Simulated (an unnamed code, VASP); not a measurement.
B3N2: VASP beside the unnamed code

```
B N
1.0
     3.44716    0.00000    0.00000
    -1.72358    2.98533    0.00000
     0.00000    0.00000    4.31309
B N
3 2
Direct
  0.33485 0.00000 0.00000
  0.00000 0.33485 0.00000
  0.66515 0.66515 0.00000
  0.00000 0.00000 0.75967
  0.00000 0.00000 0.24033
```

Alike in both runs: functional PBE; k mesh 12 × 12 × 8; occupations gaussian, width 0.1 eV; no spin polarisation.

The unnamed code relaxed the structure, and its values are those at the end. VASP's run is a single point on that final structure, the one shown.

|  | VASP | unnamed code |
| --- | --- | --- |
| version | VASP 6.6.1 | unnamed code |
| potentials or method | VASP PAW PBE potentials, release 64 (B_h, N_h) | scalar-relativistic, plane waves, PAW |
| plane-wave cutoff (eV) | 1330 | 420 |
| valence electrons in the cell | 19 | 19 |

```csv
,VASP,unnamed code,unnamed code less VASP
gap on the k mesh at the Fermi level (eV),none,none,-
pressure (GPa),-0.1,0.0,+0.11
rms of the force components (eV/Å),0.005,0.000,-0.0051
```

A gap of «none» marks a metal or a gap that the smearing closes.

Run times:

- unnamed code: 139 s of wall time on 1 thread of an Intel Xeon at 2.5 GHz (Skylake/Cascade Lake), started by `dft run input.yaml --threads 1 --pin off --max-ram 2560MiB --backend cpu --events-out ev --progress --plain --runs-dir out`.

Each time is that of a single run on a host shared with other jobs, which can slow it. The unnamed code's time covers its whole relaxation, of 9 steps. The unnamed code was a development build. These times show the scale of the cost.
